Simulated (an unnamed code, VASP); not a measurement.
**Two plane-wave programs on POs2Br**

POSCAR

```
POs2Br
1.0
    1.9258160000      3.3356100000      0.0000000000
   -1.9258160000      3.3356100000      0.0000000000
    0.0000000000     -2.2237400000      6.4120660000
Os Br P
2 1 1
Direct
    0.2372800000      0.2372800000      0.7118400000
    0.7627200000      0.7627200000      0.2881600000
    0.0000000000      0.0000000000      0.0000000000
    0.5000000000      0.5000000000      0.5000000000
```

File INCAR.step1:

```
PREC     = Accurate       # precision mode
ENCUT    = 660            # plane-wave cutoff, eV
ISMEAR   = -1             # smearing method
SIGMA    = 0.1            # smearing width, eV
LREAL    = F              # projectors in reciprocal space
LASPH    = T              # aspherical terms in the spheres
NELM     = 120            # most SCF steps
NBANDS   = 22             # bands
GGA      = PE             # functional
ALGO     = Normal         # electronic algorithm
EDIFF    = 1E-5           # SCF threshold, eV
LWAVE    = T              # write WAVECAR
LCHARG   = F              # write CHGCAR
GGA_COMPAT= F
```

Contents of INCAR.step2:

```
PREC     = Accurate       # precision mode
ENCUT    = 660            # plane-wave cutoff, eV
EDIFF    = 1E-6           # SCF threshold, eV
ISMEAR   = -1             # smearing method
SIGMA    = 0.1            # smearing width, eV
LREAL    = F              # projectors in reciprocal space
LASPH    = T              # aspherical terms in the spheres
NELM     = 120            # most SCF steps
ALGO     = Normal         # electronic algorithm
ISIF     = 2              # what is computed and relaxed
LWAVE    = F              # write WAVECAR
LCHARG   = T              # write CHGCAR
METAGGA  = R2SCAN         # meta-GGA
LMIXTAU  = T            
LELF     = T              # ELF
LVHAR    = T            
NBANDS   = 22             # bands
ISTART   = 1            
GGA_COMPAT= F
```

File KPOINTS:

```
Automatic mesh
0
Gamma
  10 10 10
```

Input for the unnamed code:

```yaml
crystal:
  lattice:
    - [1.925816, 3.33561, 0.0]
    - [-1.925816, 3.33561, 0.0]
    - [0.0, -2.22374, 6.412066]
  atoms:
    - { symbol: Os, position: [0.23728, 0.23728, 0.71184] }
    - { symbol: Os, position: [0.76272, 0.76272, 0.28816] }
    - { symbol: Br, position: [0.0, 0.0, 0.0] }
    - { symbol: P, position: [0.5, 0.5, 0.5] }
  symmetry: { tolerance: 0.0003 }
kpoints:
  mp_grid: { grid: [10, 10, 10], shift: [0, 0, 0] }
  band_path:
    path:
      - [0.0, 0.0, 0.0]
      - [0.0, 0.0, 0.5]
      - [0.31328765, -0.31328765, 0.5]
      - [0.31328765, -0.37342471, 0.18671235]
      - [0.5, 0.0, 0.0]
      - [0.0, 0.0, 0.0]
      - [0.34335618, -0.34335618, 0.0]
      - [0.31328765, -0.34335618, 0.34335618]
      - [0.0, -0.5, 0.5]
      - [0.0, 0.0, 0.0]
    npoints: 6
magnetization:
  spin_polarized: false
scf:
  occupations: { method: fermi_dirac }
  lower_state_search: "off"
  max_iter: 200
hamiltonian:
  pseudopotentials: { kind: paw }
  xc: r2scan
basis:
  ecutwfc: 500
  fft_grid_basis: typed
output:
  forces: true
  stress: true
  eigenvalues: true
  bader: true
  populations: true
  elf: true
  write_potential: true
  volumetric_format: npy
  dos:
    e_range: [-12, 8]
    de: 0.05
    projected: { site_lists: { Br: [Br], Os: [Os], P: [P] } }
checkpoint:
  read: saved_state
```

Alike in both runs: task single point; functional r2SCAN; k mesh 10 × 10 × 10; no spin polarisation.

```csv
,VASP,unnamed code
version,VASP 6.6.1,unnamed code
potentials or method,"VASP PAW PBE potentials, release 64 (Os, Br, P)",PAW plane waves
plane-wave cutoff (eV),660,500
occupations,"fermi-dirac, width 0.1 eV",fermi-dirac
valence electrons in the cell,28,44
```

|  | VASP | unnamed code | unnamed code less VASP |
| --- | --- | --- | --- |
| pressure (GPa) | -24.2 | -24.4 | -0.19 |
| traceless stress, the component that is largest in VASP (GPa) | 0.08 | 0.04 | -0.042 |
| rms of the force components (eV/Å) | 1.724 | 1.730 | +0.0064 |

VASP's potentials were made for PBE, not for r2SCAN. Atom by atom the forces differ by 0.006 eV/Å (rms over components). VASP's potentials hold 28 valence electrons a cell and the unnamed code's 44, so a difference there can come from the potentials and not from the codes.

Neither program's run includes spin-orbit coupling.
